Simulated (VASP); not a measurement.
# CoSi (P2_13) in VASP: further runs

Runs on CoSi. Level: PBEsol. Tasks: single point.

All numbers are computed with VASP 6.6.1; they aren't measurements. Logs are shortened: lines on timing, memory, paths and dates and some standing lists are left out, and cuts for length are marked.

## (1) The cell of the first run

It takes space group P2_13 (No. 198, cubic). The conventional cell has a = 4.429 Å, b = 4.429 Å, c = 4.429 Å, α = 90.00°, β = 90.00°, γ = 90.00°. Within 3.1 Å of Co (site symmetry 3) lie 7 Si at 2.31 to 2.44 Å and 6 Co at 2.72 Å. Within 3.1 Å of Si (site symmetry 3) lie 7 Co at 2.31 to 2.44 Å and 6 Si at 2.74 Å.

## (2) Single point, PBEsol (10.86 Å³/atom)

File INCAR:

```
PREC     = Accurate       # precision mode
ENCUT    = 520            # plane-wave cutoff, eV
EDIFF    = 1E-7           # SCF threshold, eV
ISMEAR   = 0              # smearing method
SIGMA    = 0.1            # smearing width, eV
LREAL    = F              # projectors in reciprocal space
LASPH    = T              # aspherical terms in the spheres
NELM     = 100            # most SCF steps
ALGO     = Normal         # electronic algorithm
ISIF     = 2              # what is computed and relaxed
LWAVE    = F              # write WAVECAR
LCHARG   = F              # write CHGCAR
GGA      = PS             # functional
NBANDS   = 36             # bands
```

File KPOINTS:

```
regular mesh
0
Gamma
  8 8 8
```

File POSCAR:

```
CoSi
1.0
    4.4292523605      0.0000000000      0.0000000000
    0.0000000000      4.4292523605      0.0000000000
    0.0000000000      0.0000000000      4.4292523605
Co Si
4 4
Direct
    0.1444903377      0.1444903377      0.1444903377
    0.3555096623      0.8555096623      0.6444903377
    0.6444903377      0.3555096623      0.8555096623
    0.8555096623      0.6444903377      0.3555096623
    0.8429158197      0.8429158197      0.8429158197
    0.6570841803      0.1570841803      0.3429158197
    0.3429158197      0.6570841803      0.1570841803
    0.1570841803      0.3429158197      0.6570841803
```

Potentials or basis: VASP PAW PBE potentials, release 64 (Co, Si).

Launch:

```
$ cat potpaw_PBE.64/Co/POTCAR potpaw_PBE.64/Si/POTCAR > POTCAR
$ mpirun -np 1 vasp_std > vasp.out
```

OUTCAR:

```text
PREC = Accurate
   ENCUT = 520
   EDIFF = 1E-7
   ISMEAR = 0
   LREAL = F
   LASPH = T
   NELM = 100
   ISIF = 2
   GGA = PS

 ion  position               nearest neighbor table
   1  0.144  0.144  0.144-   5 2.31   8 2.33   7 2.33   6 2.33   8 2.44   7 2.44   6 2.44   3 2.72
                             4 2.72   2 2.72   2 2.72   4 2.72   3 2.72
   2  0.356  0.856  0.644-   6 2.31   5 2.33   7 2.33   8 2.33   7 2.44   8 2.44   5 2.44   1 2.72
                             1 2.72   3 2.72   3 2.72   4 2.72   4 2.72
   3  0.644  0.356  0.856-   7 2.31   5 2.33   8 2.33   6 2.33   8 2.44   6 2.44   5 2.44   1 2.72
                             4 2.72   2 2.72   2 2.72   4 2.72   1 2.72
   4  0.856  0.644  0.356-   8 2.31   5 2.33   6 2.33   7 2.33   6 2.44   7 2.44   5 2.44   1 2.72
                             3 2.72   2 2.72   1 2.72   2 2.72   3 2.72
   5  0.843  0.843  0.843-   1 2.31   2 2.33   3 2.33   4 2.33   3 2.44   4 2.44   2 2.44   6 2.74
                             7 2.74   8 2.74   7 2.74   6 2.74   8 2.74
   6  0.657  0.157  0.343-   2 2.31   1 2.33   4 2.33   3 2.33   4 2.44   3 2.44   1 2.44   5 2.74
                             7 2.74   8 2.74   5 2.74   7 2.74   8 2.74
   7  0.343  0.657  0.157-   3 2.31   1 2.33   2 2.33   4 2.33   2 2.44   4 2.44   1 2.44   5 2.74
                             6 2.74   8 2.74   5 2.74   6 2.74   8 2.74
   8  0.157  0.343  0.657-   4 2.31   1 2.33   3 2.33   2 2.33   3 2.44   2 2.44   1 2.44   5 2.74
                             6 2.74   7 2.74   5 2.74   6 2.74   7 2.74

  LATTYP: Found a simple cubic cell.
 ALAT       =     4.4292523605

  Lattice vectors:

 A1 = (   4.4292523605,   0.0000000000,   0.0000000000)
 A2 = (   0.0000000000,   4.4292523605,   0.0000000000)
 A3 = (   0.0000000000,   0.0000000000,   4.4292523605)

Analysis of symmetry for initial positions (statically):
=====================================================================
 Subroutine PRICEL returns:
 Original cell was already a primitive cell.

 Routine SETGRP: Setting up the symmetry group for a
 simple cubic supercell.

 Subroutine GETGRP returns: Found 12 space group operations
 (whereof  3 operations were pure point group operations)
 out of a pool of 48 trial point group operations.

The static configuration has the point symmetry C_3 .
 The point group associated with its full space group is T   .

Analysis of symmetry for dynamics (positions and initial velocities):
=====================================================================
 Subroutine PRICEL returns:
 Original cell was already a primitive cell.

 Routine SETGRP: Setting up the symmetry group for a
 simple cubic supercell.

 Subroutine GETGRP returns: Found 12 space group operations
 (whereof  3 operations were pure point group operations)
 out of a pool of 48 trial point group operations.

The dynamic configuration has the point symmetry C_3 .
 The point group associated with its full space group is T   .

 Subroutine INISYM returns: Found 12 space group operations
 (whereof  3 operations are pure point group operations),
 and found     1 'primitive' translations

----------------------------------------------------------------------------------------

                                     Primitive cell

  volume of cell :      86.8943

  direct lattice vectors                    reciprocal lattice vectors
     4.429252360  0.000000000  0.000000000     0.225771737  0.000000000  0.000000000
     0.000000000  4.429252360  0.000000000     0.000000000  0.225771737  0.000000000
     0.000000000  0.000000000  4.429252360     0.000000000  0.000000000  0.225771737

  length of vectors
     4.429252360  4.429252360  4.429252360     0.225771737  0.225771737  0.225771737

  position of ions in fractional coordinates (direct lattice)
     0.144490338  0.144490338  0.144490338
     0.355509662  0.855509662  0.644490338
     0.644490338  0.355509662  0.855509662
     0.855509662  0.644490338  0.355509662
     0.842915820  0.842915820  0.842915820
     0.657084180  0.157084180  0.342915820
     0.342915820  0.657084180  0.157084180
     0.157084180  0.342915820  0.657084180

  ion indices of the primitive-cell ions
   primitive index   ion index
                 1           1
                 2           2
                 3           3
                 4           4
                 5           5
                 6           6
                 7           7
                 8           8

----------------------------------------------------------------------------------------

 KPOINTS: regular mesh

Automatic generation of k-mesh.
 Grid dimensions read from file:
 generate k-points for:    8    8    8

 Generating k-lattice:

  Cartesian coordinates                     Fractional coordinates (reciprocal lattice)
     0.028221467  0.000000000  0.000000000     0.125000000  0.000000000  0.000000000
     0.000000000  0.028221467  0.000000000     0.000000000  0.125000000  0.000000000
     0.000000000  0.000000000  0.028221467     0.000000000  0.000000000  0.125000000

  Length of vectors
     0.028221467  0.028221467  0.028221467

  Shift w.r.t. Gamma in fractional coordinates (k-lattice)
     0.000000000  0.000000000  0.000000000

 Subroutine IBZKPT returns following result:
 ===========================================

 Found     45 irreducible k-points:

 Following reciprocal coordinates:
            Coordinates               Weight
  0.000000  0.000000  0.000000      1.000000
  0.125000  0.000000  0.000000      6.000000
  0.250000  0.000000  0.000000      6.000000
  0.375000  0.000000  0.000000      6.000000
  0.500000  0.000000  0.000000      3.000000
  0.125000  0.125000  0.000000     12.000000
[... 16 lines left out ...]
  0.250000  0.125000  0.125000     24.000000
  0.375000  0.125000  0.125000     24.000000
 [... further k-points ...]
   k-points           NKPTS =     45   k-points in BZ     NKDIM =     45   number of bands    NBANDS=     36
   number of dos      NEDOS =    301   number of ions     NIONS =      8
   total plane-waves  NPLWV =  46656
   dimension x,y,z NGX =    36 NGY =   36 NGZ =   36
   dimension x,y,z NGXF=    72 NGYF=   72 NGZF=   72
   ions per type =               4   4
   NGX,Y,Z   is equivalent  to a cutoff of  13.51, 13.51, 13.51 a.u.
   NGXF,Y,Z  is equivalent  to a cutoff of  27.02, 27.02, 27.02 a.u.
 SYSTEM =  unknown system
   PREC   = accura    normal or accurate (medium, high low for compatibility)
   ISTART =      0    job   : 0-new  1-cont  2-samecut
   ICHARG =      2    charge: 1-file 2-atom 10-const
   ISPIN  =      1    spin polarized calculation?
   LNONCOLLINEAR =      F non collinear calculations
   LSORBIT =      F    spin-orbit coupling
   LASPH  =      T    aspherical Exc in radial PAW
   ENCUT  =  520.0 eV  38.22 Ry    6.18 a.u.   8.24  8.24  8.24*2*pi/ulx,y,z
   NELM   =    100;   NELMIN=  2; NELMDL= -5     # of ELM steps
   EDIFF  = 0.1E-06   stopping-criterion for ELM
   LREAL  =      F    real-space projection
   EDIFFG = 0.1E-05   stopping-criterion for IOM
   NSW    =      0    number of steps for IOM
   IBRION =     -1    ionic relax: 0-MD 1-quasi-New 2-CG
   NFREE  =      0    steps in history (QN), initial steepest desc. (CG)
   ISIF   =      2    stress and relaxation
   ISYM   =      2    0-nonsym 1-usesym 2-fastsym
   POTIM  = 0.5000    time-step for ionic-motion
   TEBEG  =    0.0;   TEEND  =   0.0 temperature during run
   PSTRESS=    0.0 pullay stress
   NELECT =      52.0000    total number of electrons
   NUPDOWN=      -1.0000    fix difference up-down
   EMIN   =  10.00;   EMAX   =-10.00  energy-range for DOS
   EFERMI =   0.00;   METHOD = LEGACY
   ISMEAR =     0;   SIGMA  =   0.10  broadening in eV -4-tet -1-fermi 0-gaus
   EFERMI_NEDOS =   21; number of points for ismear=-14 and -15
   IALGO  =     38    algorithm
   IMIX   =      4    mixing-type and parameters
     AMIX     =   0.40;   BMIX     =  1.00
     AMIX_MAG =   1.60;   BMIX_MAG =  1.00
  volume/ion in A,a.u.               =      10.86        73.30
  Fermi-wavevector in a.u.,A,eV,Ry     =   1.379576  2.607020 25.895002  1.903229
  Thomas-Fermi vector in A             =   2.504532
   LORBIT       =      0    0 simple, 1 ext, 2 COOP (PROOUT), +10 PAW based schemes
   GGA     = PS    functional components
   LHFCALC =     F    Hartree Fock is set to
   AEXX    =    0.0000 exact exchange contribution
   IVDW    =     0    specifies the selected vdW correction
   LEPSILON=     F    determine dielectric tensor
   LRPA    =     F    only Hartree local field effects (RPA)
 non-spin polarized calculation
 Gauss-broadening in eV      SIGMA  =   0.10
  energy-cutoff  :      520.00
  volume of cell :       86.89
 maximum number of plane-waves:      2360
 NGX is ok and might be reduce to    36
   NGX = 17   NGY = 17   NGZ = 17

 number of electron      52.0000004 magnetization

 Free energy of the ion-electron system (eV)
  ---------------------------------------------------
  ext. energy  EPLUGINS =         0.00000000
  ---------------------------------------------------
  free energy    TOTEN  =       -59.77551350 eV

  energy without entropy =      -59.76865731  energy(sigma->0) =      -59.77208541

 E-fermi :  12.0281     XC(G=0): -12.9785

 val. band max:       12.0075999949   @ k =   0.5000   0.5000   0.3750
 cond. band min:      12.1473762956   @ k =   0.5000   0.3750   0.3750
 fundamental gap:      0.1397763007
 Fermi energy:        12.0281010129

 k-point     1 :       0.0000    0.0000    0.0000
  band No.  band energies     occupation
      1      -1.6634      2.00000
      2       3.8450      2.00000
      3       3.8450      2.00000
      4       3.8450      2.00000
      5       6.5181      2.00000
      6       6.5181      2.00000
[... 28 lines left out ...]
     35      15.6003      0.00000
     36      16.8698      0.00000

 k-point     2 :       0.1250    0.0000    0.0000
  band No.  band energies     occupation
      1      -1.5468      2.00000
      2       3.0508      2.00000
      3       3.9190      2.00000
      4       4.4136      2.00000
      5       6.0826      2.00000
      6       6.5885      2.00000
[... 28 lines left out ...]
     35      16.0187      0.00000
     36      17.3138      0.00000

 k-point     3 :       0.2500    0.0000    0.0000
  band No.  band energies     occupation
      1      -1.2004      2.00000
      2       2.0662      2.00000
      3       4.1351      2.00000
      4       4.8652      2.00000
      5       5.8865      2.00000
      6       6.7437      2.00000
[... 28 lines left out ...]
     35      16.6900      0.00000
     36      17.4032      0.00000
[... 742 lines left out ...]
 k-point    23 :       0.2500    0.1250    0.1250
  band No.  band energies     occupation
      1      -0.9722      2.00000
      2       2.1719      2.00000
      3       3.5063      2.00000
      4       4.7539      2.00000
      5       5.9443      2.00000
      6       6.6154      2.00000
[... 28 lines left out ...]
     35      16.5441      0.00000
     36      17.1152      0.00000

 k-point    24 :       0.3750    0.1250    0.1250
  band No.  band energies     occupation
      1      -0.4136      2.00000
      2       1.2346      2.00000
      3       3.8691      2.00000
      4       4.8078      2.00000
      5       5.6545      2.00000
      6       6.3924      2.00000
[... 28 lines left out ...]
     35      16.8484      0.00000
     36      17.6736      0.00000

 [... further k-points ...]

------------------------ aborting loop because EDIFF is reached ----------------------------------------

  FORCE on cell =-STRESS in cart. coord.  units (eV):
  Direction    XX          YY          ZZ          XY          YZ          ZX
  --------------------------------------------------------------------------------------
  -------------------------------------------------------------------------------------
  Total       -3.5151179     -3.5151179     -3.5151179      0.0000000      0.0000000      0.0000000
  in kB      -64.8125648    -64.8125648    -64.8125648      0.0000000      0.0000000      0.0000000
  external PRESSURE =     -64.8125648 kB  Pullay stress =       0.0000000 kB

 VOLUME and BASIS-vectors are now :
 -----------------------------------------------------------------------------
  energy-cutoff  :      520.00
  volume of cell :       86.89
      direct lattice vectors                 reciprocal lattice vectors
     4.429252360  0.000000000  0.000000000     0.225771737  0.000000000  0.000000000
     0.000000000  4.429252360  0.000000000     0.000000000  0.225771737  0.000000000
     0.000000000  0.000000000  4.429252360     0.000000000  0.000000000  0.225771737

 POSITION                                       TOTAL-FORCE (eV/Angst)
 -----------------------------------------------------------------------------------
      0.63998      0.63998      0.63998         0.006393      0.006393      0.006393
      1.57464      3.78927      2.85461        -0.006393     -0.006393      0.006393
      2.85461      1.57464      3.78927         0.006393     -0.006393     -0.006393
      3.78927      2.85461      1.57464        -0.006393      0.006393     -0.006393
      3.73349      3.73349      3.73349        -0.001397     -0.001397     -0.001397
      2.91039      0.69577      1.51886         0.001397      0.001397     -0.001397
      1.51886      2.91039      0.69577        -0.001397      0.001397      0.001397
      0.69577      1.51886      2.91039         0.001397     -0.001397      0.001397
 -----------------------------------------------------------------------------------
    total drift:                               -0.000000      0.000000      0.000000

  FREE ENERGIE OF THE ION-ELECTRON SYSTEM (eV)
  ---------------------------------------------------
  free  energy   TOTEN  =       -59.7755134999 eV

  energy  without entropy=      -59.7686573107  energy(sigma->0) =      -59.77208541
```

Wall time 91 s (1 thread of Intel Xeon Platinum 8488C (Sapphire Rapids), shared host); peak memory 0.26 GiB.

Results:

- Free energy: -59.7755 eV
- Pressure: -6.5 GPa
- Largest force: 0.011 eV/Å
- Band gap on the k mesh: zero (bands 26 and 27 overlap by 0.22 eV)

Forces in eV/Å, atoms in the order of the input:
```
Co   0.006  0.006  0.006
Co  -0.006 -0.006  0.006
Co   0.006 -0.006 -0.006
Co  -0.006  0.006 -0.006
Si  -0.001 -0.001 -0.001
Si   0.001  0.001 -0.001
Si  -0.001  0.001  0.001
Si   0.001 -0.001  0.001
```

Levels at points of the mesh, in eV from the Fermi level:
```csv
k point,band 22,band 23,band 24,band 25,band 26,band 27,band 28,band 29,band 30,band 31
"(0.00, 0.00, 0.00)",-0.92,-0.79,-0.79,-0.02,-0.02,-0.02,2.50,2.50,2.50,2.91
"(0.50, 0.00, 0.00)",-1.05,-0.67,-0.67,-0.50,-0.50,0.99,0.99,1.49,1.49,4.28
"(0.50, 0.50, 0.00)",-1.51,-1.02,-1.02,-0.05,-0.05,0.57,0.57,2.00,2.00,2.50
"(0.50, 0.50, 0.50)",-1.24,-1.24,-1.24,-0.24,-0.24,-0.24,-0.24,5.40,5.40,5.40
```

Caveat: the cell stands under tension; the PAW data sets were made with another functional, which shifts forces and pressure a little; the run has no spin polarisation. Spin polarisation is off, so any magnetic state and its effect on volume and gap are missing.

(Part 1 of 3 ends here.)
